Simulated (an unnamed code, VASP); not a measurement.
## NbC: VASP beside the unnamed code

INCAR

```
SYSTEM = NbC
  ALGO = Normal
  EDIFF = 1E-6
  ENCUT = 600
  GGA = CA
  GGA_COMPAT = .False.
  ISIF = 2
  ISMEAR = -1
  LASPH = .True.
  LCHARG = .False.
  LREAL = .False.
  LWAVE = .False.
  NBANDS = 16
  NELM = 120
  PREC = Accurate
  SIGMA = 0.05
```

File KPOINTS:

```
k-points
0
Gamma
  10 10 10
  0 0 0
```

Contents of POSCAR:

```
NbC
1.0
    0.0000000000      2.2345500000      2.2345500000
    2.2345500000      0.0000000000      2.2345500000
    2.2345500000      2.2345500000      0.0000000000
Nb C
1 1
Direct
    0.0000000000      0.0000000000      0.0000000000
    0.5000000000      0.5000000000      0.5000000000
```

Contents of input.yaml:

```yaml
crystal:
  lattice:
    - [0.0, 2.23455, 2.23455]
    - [2.23455, 0.0, 2.23455]
    - [2.23455, 2.23455, 0.0]
  atoms:
    - { symbol: Nb, position: [0.0, 0.0, 0.0] }
    - { symbol: C, position: [0.5, 0.5, 0.5] }
hamiltonian:
  xc: lda
  pseudopotentials: { kind: paw }
kpoints:
  mp_grid: { grid: [10, 10, 10] }
  band_path:
    path:
      - [[0.0, 0.0, 0.0], [0.5, 0.0, 0.5], [0.5, 0.25, 0.75], [0.375, 0.375, 0.75], [0.0, 0.0, 0.0], [0.5, 0.5, 0.5], [0.625, 0.25, 0.625], [0.5, 0.25, 0.75], [0.5, 0.5, 0.5], [0.375, 0.375, 0.75]]
      - [[0.625, 0.25, 0.625], [0.5, 0.0, 0.5]]
    npoints: 14
scf:
  occupations: { method: fermi_dirac, width: 0.05 }
  n_extra_bands: 6
output:
  forces: true
  stress: true
  eigenvalues: true
  fatbands: true
  write_density: true
  write_potential: true
  elf: true
  volumetric_format: npy
```

Alike in both runs: functional LDA; k mesh 10 × 10 × 10; occupations fermi-dirac, width 0.05 eV; no spin polarisation.

|  | VASP | unnamed code |
| --- | --- | --- |
| version | VASP 6.6.1 | unnamed code |
| potentials or method | VASP PAW LDA potentials, release 64 (Nb_sv, C) | unnamed-code PAW |
| plane-wave cutoff (eV) | 600 | 420 |
| valence electrons in the cell | 17 | 17 |
| task | single point | band structure |

|  | VASP | unnamed code | unnamed code less VASP |
| --- | --- | --- | --- |
| gap on the k mesh at the Fermi level (eV) | none | none | - |
| pressure (GPa) | -9.1 | -9.0 | +0.10 |

LDA's correlation is that of Perdew and Zunger in VASP and of Perdew and Wang (1992) in the unnamed code. A gap of «none» marks a metal or a gap that the smearing closes.

Time and hardware:

|  | VASP | unnamed code |
| --- | --- | --- |
| wall time | not given | 2.6 s |
| run on | 1 core | 1 thread |
| processor | Intel Xeon 6975P-C | Intel Xeon at 2.3 GHz |
| launch command | `mpirun -np 1 vasp_std > vasp.out` | `dft run input.yaml --threads 1 --pin off --max-ram 3584MiB --backend cpu --events-out ev --progress --plain --runs-dir out` |

Each time is that of a single run on a host shared with other jobs, which can slow it. A run may also have computed things that aren't shown. The unnamed code was a development build. These times show the scale of the cost.
